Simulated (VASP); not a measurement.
Write the native input for VASP 6.6.1 that does the following.

- Task: single point
- Functional: PBEsol
- Potentials or basis: VASP PAW PBE potentials, release 64 (Bi_d, Te)
- Cutoff: 500 eV
- k mesh: 5 × 5 × 5
- Occupations: gaussian, width 0.01 eV
- Spin: non-collinear spin, zero start, spin-orbit coupling
- Starting moments: [[0.0, 0.0, 0.0], [0.0, 0.0, 0.0]] μB
- Dipole correction: no
- Further INCAR settings: ALGO = Normal; EDIFF = 1e-06; NBANDS = 33

The structure of BiTe lies in POSCAR:

```
BiTe
1.0
    0.0000000000      3.2350000000      3.2350000000
    3.2350000000      0.0000000000      3.2350000000
    3.2350000000      3.2350000000      0.0000000000
Bi Te
1 1
Direct
    0.0000000000      0.0000000000      0.0000000000
    0.5000000000      0.5000000000      0.5000000000
```

One way to write it, as run:

INCAR

```
SYSTEM = BiTe
  ALGO = Normal
  EDIFF = 1E-6
  ENCUT = 500
  GGA = PS
  GGA_COMPAT = .FALSE.
  ISIF = 2
  ISMEAR = 0
  LASPH = .TRUE.
  LCHARG = .FALSE.
  LNONCOLLINEAR = .TRUE.
  LORBIT = 11
  LORBMOM = .TRUE.
  LREAL = .FALSE.
  LSORBIT = .TRUE.
  LWAVE = .FALSE.
  MAGMOM = 0 0 0 0 0 0
  NBANDS = 33
  NELM = 200
  PREC = Accurate
  SIGMA = 0.01
```

KPOINTS

```
k-points
0
G
  5 5 5
  0 0 0
```

Potentials or basis: VASP PAW PBE potentials, release 64 (Bi_d, Te).

Run with:

```console
$ cat potpaw_PBE.64/Bi_d/POTCAR potpaw_PBE.64/Te/POTCAR > POTCAR
$ mpirun -np 1 vasp_ncl > vasp.out
```

It gave:

```
Pressure                                              : 0.2 GPa
Net moment                                            : 0.00 μB per cell
Valence electrons inside the program's atomic spheres : Bi 12.69; Te 3.34
```

Caveat: the PAW data sets were made with another functional, which shifts forces and pressure a little.

Wall time 52 s on 1 thread of Intel Xeon 8481C, with other jobs on the host, peak memory 0.38 GiB.
